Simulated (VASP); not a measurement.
SiC18, 19 atoms in the cell. The cell holds a slab with vacuum, 19 atoms: a = 7.398 Å, b = 7.398 Å, c = 13.000 Å, α = 90.00°, β = 90.00°, γ = 120.00°. 

* Program: VASP 6.6.1
* Task: single point
* Functional: PBEsol
* Potentials or basis: VASP PAW PBE potentials, release 64 (C, Si)
* Cutoff: 520 eV
* k mesh: 2 × 2 × 1
* Occupations: fermi-dirac, width 0.05 eV
* Spin: collinear spin
* Starting moments: [0.0, 0.0, 0.0, 0.0, 0.0, 0.0, 0.0, 0.0, 0.0, 0.0, 0.0, 0.0, 0.0, 0.0, 0.0, 0.0, 0.0, 0.0, 0.18] μB
* Dipole correction: no
* Further INCAR settings: LREAL = Auto; ALGO = Normal; EDIFF = 1e-06; NBANDS = 57

Potentials or basis: VASP PAW PBE potentials, release 64 (C, Si).

Launch:

```console
$ cat potpaw_PBE.64/C/POTCAR potpaw_PBE.64/Si/POTCAR > POTCAR
$ mpirun -np 1 vasp_std > vasp.out
```

Hardware: 1 thread of Intel Xeon 8481C (shared host).

Q: How long does it take, and how much memory?

A: It took 8.6 min on 1 thread of Intel Xeon 8481C, on a shared host, peak memory 0.94 GiB. Counts: scf iterations 29, k points 4.
